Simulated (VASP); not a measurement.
# CdPbS2 (P4/mmm) in VASP: notebook

Runs on CdPbS2. Level: LDA. Tasks: single point.

All numbers are computed with VASP 6.6.1; they aren't measurements. Logs are shortened: lines on timing, memory, paths and dates and some standing lists are left out, and cuts for length are marked.

### Step 1. The cell of the first run

It takes space group P4/mmm (No. 123, tetragonal). Conventional cell: a = 4.022 Å, b = 4.022 Å, c = 5.696 Å, α = 90.00°, β = 90.00°, γ = 90.00°. Within 3.7 Å of Cd (site symmetry 4/mmm) lie 6 S at 2.84 to 2.85 Å. Within 3.7 Å of Pb (site symmetry 4/mmm) lie 6 S at 2.84 to 2.85 Å. S (site symmetry 4/mmm) has 4 Pb at 2.84 Å and 2 Cd at 2.85 Å within 3.7 Å. S (site symmetry 4/mmm) has 4 Cd at 2.84 Å and 2 Pb at 2.85 Å within 3.7 Å.

### Step 2. Single point, LDA

Contents of INCAR:

```
PREC = Accurate
ENCUT = 500
EDIFF = 1E-6
ISMEAR = -1
SIGMA = 0.1
LREAL = False
LASPH = True
NELM = 120
ALGO = Normal
ISIF = 2
LWAVE = False
LCHARG = False
NBANDS = 27
GGA_COMPAT = False
```

Contents of KPOINTS:

```
regular mesh
0
Gamma
  6 6 4
```

Contents of POSCAR:

```
CdPbS2
1.0
    4.0222187697      0.0000000000      0.0000000000
    0.0000000000      4.0222187697      0.0000000000
    0.0000000000      0.0000000000      5.6961973963
Cd Pb S
1 1 2
Direct
    0.0000000000      0.0000000000      0.0000000000
    0.5000000000      0.5000000000      0.5000000000
    0.0000000000      0.0000000000      0.5000000000
    0.5000000000      0.5000000000      0.0000000000
```

Potentials or basis: VASP PAW LDA potentials, release 64 (Cd, Pb_d, S).

Command:

```sh
$ cat potpaw_LDA.64/Cd/POTCAR potpaw_LDA.64/Pb_d/POTCAR potpaw_LDA.64/S/POTCAR > POTCAR
$ mpirun -np 1 vasp_std > vasp.out
```

OUTCAR:

```text
PREC = Accurate
   ENCUT = 500
   EDIFF = 1E-6
   ISMEAR = -1
   LREAL = False
   LASPH = True
   NELM = 120
   ISIF = 2

 ion  position               nearest neighbor table
   1  0.000  0.000  0.000-   4 2.84   4 2.84   4 2.84   4 2.84   3 2.85   3 2.85
   2  0.500  0.500  0.500-   3 2.84   3 2.84   3 2.84   3 2.84   4 2.85   4 2.85
   3  0.000  0.000  0.500-   2 2.84   2 2.84   2 2.84   2 2.84   1 2.85   1 2.85
   4  0.500  0.500  0.000-   1 2.84   1 2.84   1 2.84   1 2.84   2 2.85   2 2.85

  LATTYP: Found a simple tetragonal cell.
 ALAT       =     4.0222187697
 C/A-ratio  =     1.4161828887

  Lattice vectors:

 A1 = (   4.0222187697,   0.0000000000,   0.0000000000)
 A2 = (   0.0000000000,   4.0222187697,   0.0000000000)
 A3 = (   0.0000000000,   0.0000000000,   5.6961973963)

Analysis of symmetry for initial positions (statically):
=====================================================================
 Subroutine PRICEL returns:
 Original cell was already a primitive cell.

 Routine SETGRP: Setting up the symmetry group for a
 simple tetragonal supercell.

 Subroutine GETGRP returns: Found 16 space group operations
 (whereof 16 operations were pure point group operations)
 out of a pool of 16 trial point group operations.

The static configuration has the point symmetry D_4h.

Analysis of symmetry for dynamics (positions and initial velocities):
=====================================================================
 Subroutine PRICEL returns:
 Original cell was already a primitive cell.

 Routine SETGRP: Setting up the symmetry group for a
 simple tetragonal supercell.

 Subroutine GETGRP returns: Found 16 space group operations
 (whereof 16 operations were pure point group operations)
 out of a pool of 16 trial point group operations.

The dynamic configuration has the point symmetry D_4h.

 Subroutine INISYM returns: Found 16 space group operations
 (whereof 16 operations are pure point group operations),
 and found     1 'primitive' translations

----------------------------------------------------------------------------------------

                                     Primitive cell

  volume of cell :      92.1545

  direct lattice vectors                    reciprocal lattice vectors
     4.022218770  0.000000000  0.000000000     0.248618998  0.000000000  0.000000000
     0.000000000  4.022218770  0.000000000     0.000000000  0.248618998  0.000000000
     0.000000000  0.000000000  5.696197396     0.000000000  0.000000000  0.175555714

  length of vectors
     4.022218770  4.022218770  5.696197396     0.248618998  0.248618998  0.175555714

  position of ions in fractional coordinates (direct lattice)
     0.000000000  0.000000000  0.000000000
     0.500000000  0.500000000  0.500000000
     0.000000000  0.000000000  0.500000000
     0.500000000  0.500000000  0.000000000

  ion indices of the primitive-cell ions
   primitive index   ion index
                 1           1
                 2           2
                 3           3
                 4           4

----------------------------------------------------------------------------------------

 KPOINTS: regular mesh

Automatic generation of k-mesh.
 Grid dimensions read from file:
 generate k-points for:    6    6    4

 Generating k-lattice:

  Cartesian coordinates                     Fractional coordinates (reciprocal lattice)
     0.041436500  0.000000000  0.000000000     0.166666667  0.000000000  0.000000000
     0.000000000  0.041436500  0.000000000     0.000000000  0.166666667  0.000000000
     0.000000000  0.000000000  0.043888928     0.000000000  0.000000000  0.250000000

  Length of vectors
     0.041436500  0.041436500  0.043888928

  Shift w.r.t. Gamma in fractional coordinates (k-lattice)
     0.000000000  0.000000000  0.000000000

 Subroutine IBZKPT returns following result:
 ===========================================

 Found     30 irreducible k-points:

 Following reciprocal coordinates:
            Coordinates               Weight
  0.000000  0.000000  0.000000      1.000000
  0.166667  0.000000  0.000000      4.000000
  0.333333  0.000000  0.000000      4.000000
  0.500000  0.000000  0.000000      2.000000
  0.166667  0.166667  0.000000      4.000000
  0.333333  0.166667  0.000000      8.000000
[... 16 lines left out ...]
  0.333333  0.000000  0.500000      4.000000
  0.500000  0.000000  0.500000      2.000000
 [... further k-points ...]
   k-points           NKPTS =     30   k-points in BZ     NKDIM =     30   number of bands    NBANDS=     27
   number of dos      NEDOS =    301   number of ions     NIONS =      4
   total plane-waves  NPLWV =  37800
   dimension x,y,z NGX =    30 NGY =   30 NGZ =   42
   dimension x,y,z NGXF=    60 NGYF=   60 NGZF=   84
   ions per type =               1   1   2
   NGX,Y,Z   is equivalent  to a cutoff of  12.40, 12.40, 12.26 a.u.
   NGXF,Y,Z  is equivalent  to a cutoff of  24.80, 24.80, 24.52 a.u.
 SYSTEM =  unknown system
   PREC   = accura    normal or accurate (medium, high low for compatibility)
   ISTART =      0    job   : 0-new  1-cont  2-samecut
   ICHARG =      2    charge: 1-file 2-atom 10-const
   ISPIN  =      1    spin polarized calculation?
   LNONCOLLINEAR =      F non collinear calculations
   LSORBIT =      F    spin-orbit coupling
   LASPH  =      T    aspherical Exc in radial PAW
   ENCUT  =  500.0 eV  36.75 Ry    6.06 a.u.   7.33  7.33 10.39*2*pi/ulx,y,z
   NELM   =    120;   NELMIN=  2; NELMDL= -5     # of ELM steps
   EDIFF  = 0.1E-05   stopping-criterion for ELM
   LREAL  =      F    real-space projection
   EDIFFG = 0.1E-04   stopping-criterion for IOM
   NSW    =      0    number of steps for IOM
   IBRION =     -1    ionic relax: 0-MD 1-quasi-New 2-CG
   NFREE  =      0    steps in history (QN), initial steepest desc. (CG)
   ISIF   =      2    stress and relaxation
   ISYM   =      2    0-nonsym 1-usesym 2-fastsym
   POTIM  = 0.5000    time-step for ionic-motion
   TEBEG  =    0.0;   TEEND  =   0.0 temperature during run
   PSTRESS=    0.0 pullay stress
   NELECT =      38.0000    total number of electrons
   NUPDOWN=      -1.0000    fix difference up-down
   EMIN   =  10.00;   EMAX   =-10.00  energy-range for DOS
   EFERMI =   0.00;   METHOD = LEGACY
   ISMEAR =    -1;   SIGMA  =   0.10  broadening in eV -4-tet -1-fermi 0-gaus
   EFERMI_NEDOS =   21; number of points for ismear=-14 and -15
   IALGO  =     38    algorithm
   IMIX   =      4    mixing-type and parameters
     AMIX     =   0.40;   BMIX     =  1.00
     AMIX_MAG =   1.60;   BMIX_MAG =  1.00
  volume/ion in A,a.u.               =      23.04       155.47
  Fermi-wavevector in a.u.,A,eV,Ry     =   1.218514  2.302658 20.201612  1.484777
  Thomas-Fermi vector in A             =   2.353798
   LORBIT       =      0    0 simple, 1 ext, 2 COOP (PROOUT), +10 PAW based schemes
   GGA     = CA    functional components
   LHFCALC =     F    Hartree Fock is set to
   AEXX    =    0.0000 exact exchange contribution
   IVDW    =     0    specifies the selected vdW correction
   LEPSILON=     F    determine dielectric tensor
   LRPA    =     F    only Hartree local field effects (RPA)
 non-spin polarized calculation
  energy-cutoff  :      500.00
  volume of cell :       92.15
 maximum number of plane-waves:      2373
 NGX is ok and might be reduce to    30

 number of electron      37.9999997 magnetization

 Free energy of the ion-electron system (eV)
  ---------------------------------------------------
  ext. energy  EPLUGINS =         0.00000000
  ---------------------------------------------------
  free energy    TOTEN  =       -16.94246544 eV

  energy without entropy =      -16.92236243  energy(sigma->0) =      -16.93241393

 E-fermi :   4.8380     XC(G=0): -10.4018

 val. band max:        4.8290012664   @ k =   0.5000   0.0000   0.2500
 cond. band min:       4.9582242722   @ k =   0.5000   0.5000   0.2500
 fundamental gap:      0.1292230058
 Fermi energy:         4.8379510597

 k-point     1 :       0.0000    0.0000    0.0000
  band No.  band energies     occupation
      1     -11.9528      2.00000
      2     -11.8339      2.00000
      3     -11.7862      2.00000
      4     -11.7572      2.00000
      5     -11.7572      2.00000
      6      -9.0129      2.00000
[... 19 lines left out ...]
     26      12.1979      0.00000
     27      12.2954      0.00000

 k-point     2 :       0.1667    0.0000    0.0000
  band No.  band energies     occupation
      1     -11.9340      2.00000
      2     -11.8190      2.00000
      3     -11.7993      2.00000
      4     -11.7642      2.00000
      5     -11.7564      2.00000
      6      -8.8462      2.00000
[... 19 lines left out ...]
     26      12.2988      0.00000
     27      12.3709      0.00000

 k-point     3 :       0.3333    0.0000    0.0000
  band No.  band energies     occupation
      1     -11.9023      2.00000
      2     -11.8252      2.00000
      3     -11.7844      2.00000
      4     -11.7781      2.00000
      5     -11.7548      2.00000
      6      -8.3871      2.00000
[... 19 lines left out ...]
     26      10.8219      0.00000
     27      12.8923      0.00000

 k-point     4 :       0.5000    0.0000    0.0000
  band No.  band energies     occupation
      1     -11.8891      2.00000
      2     -11.8380      2.00000
      3     -11.7851      2.00000
      4     -11.7651      2.00000
      5     -11.7540      2.00000
      6      -7.8993      2.00000
[... 19 lines left out ...]
     26      10.3572      0.00000
     27      13.7935      0.00000
[... 516 lines left out ...]
      4     -11.7656      2.00000
      5     -11.7575      2.00000
      6      -8.3728      2.00000
[... 19 lines left out ...]
     26      11.1296      0.00000
     27      11.3853      0.00000

 k-point    23 :       0.3333    0.0000    0.5000
  band No.  band energies     occupation
      1     -11.8665      2.00000
      2     -11.8253      2.00000
      3     -11.7804      2.00000
      4     -11.7791      2.00000
      5     -11.7560      2.00000
      6      -8.0190      2.00000
[... 19 lines left out ...]
     26       9.9903      0.00000
     27      12.7859      0.00000

 k-point    24 :       0.5000    0.0000    0.5000
  band No.  band energies     occupation
      1     -11.8550      2.00000
      2     -11.8381      2.00000
      3     -11.7877      2.00000
      4     -11.7565      2.00000
      5     -11.7553      2.00000
      6      -7.7795      2.00000
[... 19 lines left out ...]
     26       9.3492      0.00000
     27      14.4798      0.00000

 [... further k-points ...]

------------------------ aborting loop because EDIFF is reached ----------------------------------------

  FORCE on cell =-STRESS in cart. coord.  units (eV):
  Direction    XX          YY          ZZ          XY          YZ          ZX
  --------------------------------------------------------------------------------------
  -------------------------------------------------------------------------------------
  Total       -1.5792176     -1.5792176     -1.4412376      0.0000000      0.0000000     -0.0000000
  in kB      -27.4559292    -27.4559292    -25.0570391      0.0000000      0.0000000     -0.0000000
  external PRESSURE =     -26.6562992 kB  Pullay stress =       0.0000000 kB

 VOLUME and BASIS-vectors are now :
 -----------------------------------------------------------------------------
  energy-cutoff  :      500.00
  volume of cell :       92.15
      direct lattice vectors                 reciprocal lattice vectors
     4.022218770  0.000000000  0.000000000     0.248618998  0.000000000  0.000000000
     0.000000000  4.022218770  0.000000000     0.000000000  0.248618998  0.000000000
     0.000000000  0.000000000  5.696197396     0.000000000  0.000000000  0.175555714

 POSITION                                       TOTAL-FORCE (eV/Angst)
 -----------------------------------------------------------------------------------
      0.00000      0.00000      0.00000         0.000000      0.000000      0.000000
      2.01111      2.01111      2.84810         0.000000      0.000000      0.000000
      0.00000      0.00000      2.84810         0.000000      0.000000      0.000000
      2.01111      2.01111      0.00000         0.000000      0.000000      0.000000
 -----------------------------------------------------------------------------------
    total drift:                                0.000000      0.000000      0.000000

  FREE ENERGIE OF THE ION-ELECTRON SYSTEM (eV)
  ---------------------------------------------------
  free  energy   TOTEN  =       -16.9424654360 eV

  energy  without entropy=      -16.9223624314  energy(sigma->0) =      -16.93241393
```

Wall time 48 s (1 thread of Intel Xeon (Emerald Rapids), shared host); peak memory 0.21 GiB.

What came out:

```
Free energy            : -16.9425 eV
Pressure               : -2.7 GPa
Band gap on the k mesh : zero (bands 19 and 20 overlap by 1.88 eV)
```

Levels at points of the mesh, in eV from the Fermi level:
```csv
k point,band 15,band 16,band 17,band 18,band 19,band 20,band 21,band 22,band 23,band 24
"(0.00, 0.00, 0.00)",-3.48,-3.48,-1.99,-1.93,-1.93,-1.06,4.19,6.25,6.25,6.27
"(0.50, 0.00, 0.00)",-3.89,-3.35,-1.89,-1.37,-0.23,1.23,2.65,3.22,3.46,4.71
"(0.50, 0.50, 0.00)",-5.46,-3.70,-3.26,-3.26,-3.06,-1.18,4.26,4.26,6.44,6.44
"(0.00, 0.00, 0.50)",-3.07,-3.07,-2.34,-2.34,-1.22,0.92,3.04,4.72,4.74,5.54
"(0.50, 0.00, 0.50)",-1.78,-1.73,-1.25,-1.20,0.70,0.76,1.09,2.06,3.38,3.84
"(0.50, 0.50, 0.50)",-4.90,-3.97,-3.97,-3.83,-0.68,1.68,2.52,4.97,5.26,5.26
```

Caveat: spin-orbit coupling is left out, which moves the levels of the heavy elements.

### Step 3. Single point, LDA

This run uses another cell than the first one, of 23.64 Å³/atom.

Contents of INCAR:

```
SYSTEM = CdPbS2
ALGO = Normal
EDIFF = 1E-6
ENCUT = 500
GGA_COMPAT = .FALSE.
ISIF = 2
ISMEAR = -1
LASPH = .TRUE.
LCHARG = .FALSE.
LREAL = .FALSE.
LWAVE = .FALSE.
NBANDS = 27
NELM = 120
PREC = Accurate
SIGMA = 0.1
```

Contents of KPOINTS:

```
k-points
0
G
  6 6 4
  0 0 0
```

Contents of POSCAR:

```
CdPbS2
1.0
    4.0571963407      0.0000000000      0.0000000000
    0.0000000000      4.0571963407      0.0000000000
    0.0000000000      0.0000000000      5.7457320339
Cd Pb S
1 1 2
Direct
    0.0000000000      0.0000000000      0.0000000000
    0.5000000000      0.5000000000      0.5000000000
    0.0000000000      0.0000000000      0.5000000000
    0.5000000000      0.5000000000      0.0000000000
```

Potentials or basis: VASP PAW LDA potentials, release 64 (Cd, Pb_d, S).

Command:

```sh
$ cat potpaw_LDA.64/Cd/POTCAR potpaw_LDA.64/Pb_d/POTCAR potpaw_LDA.64/S/POTCAR > POTCAR
$ mpirun -np 1 vasp_std > vasp.out
```

Run time: 70 s. Hardware: 1 thread of Intel Xeon 8481C, shared host; peak memory 0.21 GiB.

It converged, with:

```yaml
Free_energy: -16.8915 eV
Pressure: -4.1 GPa
Band_gap_on_the_k_mesh: zero (bands 19 and 20 overlap by 1.82 eV)
```

Stress tensor (GPa, compression positive):
```
-4.21  0.00  0.00
 0.00 -4.21  0.00
 0.00  0.00 -4.00
```

Levels at points of the mesh, in eV from the Fermi level:
```
           k point  band 16  band 17  band 18  band 19  band 20  band 21  band 22  band 23
(0.00, 0.00, 0.00)    -3.32    -1.88    -1.82    -1.82    -1.06     4.29     6.14     6.14
(0.50, 0.00, 0.00)    -3.19    -1.79    -1.30    -0.23     1.28     2.68     3.13     3.49
(0.50, 0.50, 0.00)    -3.54    -3.10    -3.10    -2.90    -1.13     4.36     4.36     6.33
(0.00, 0.00, 0.50)    -2.93    -2.21    -2.21    -1.17     0.94     2.99     4.71     4.83
(0.50, 0.00, 0.50)    -1.64    -1.18    -1.13     0.69     0.76     1.15     2.12     3.44
(0.50, 0.50, 0.50)    -3.79    -3.79    -3.69    -0.65     1.65     2.52     4.98     5.25
```

Caveat: the cell stands under tension; spin-orbit coupling is left out, which moves the levels of the heavy elements.

(Part 1 of 2 ends here.)

The gap in the log of VASP goes by the Fermi energy; the results here count the filled bands.